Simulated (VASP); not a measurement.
Crystal: MgTi.

```
CELL_PARAMETERS angstrom
2.89434 0.00000 0.00000
-1.44717 2.50657 0.00000
0.00000 0.00000 5.25892
ATOMIC_POSITIONS crystal
Mg 0.00000 0.00000 0.00000
Ti 0.66667 0.33333 0.50000
```

Base run:

* Program: VASP 6.6.1
* Functional: LDA
* Potentials or basis: VASP PAW LDA potentials, release 64 (Mg, Ti_sv)
* Cutoff: 520 eV
* k mesh: 13 × 13 × 6
* Occupations: fermi-dirac, width 0.03 eV
* Spin: collinear spin
* Starting moments: [0.0, 0.15] μB
* Fixed moment: 0.15 μB

Its results: pressure -5.3 GPa; site moments Mg +0.01; Ti +0.08 μB.

**Question.** The run is repeated on the same cell with these changes: fixed moment from 0.15 μB to 0.8 μB; moments at the start from [0.0, 0.15] to [0.0, 0.8]. What comes out?

**Answer.** Pressure -4.4 GPa; site moments Mg +0.02; Ti +0.48 μB.

Caveats: the cell stands under tension; the total moment is fixed, so each spin has its own Fermi level and the state may be an excited one.

Time and hardware: of two timed runs behind this (LDA single point; inputs of 2 atoms), the shorter needed 98 s of wall time and the longer 1.8 min, on one MPI rank of Intel Xeon 8259CL. Launch command: `mpirun -np 1 vasp_std > vasp.out`. The hosts were shared, so the times are rough.
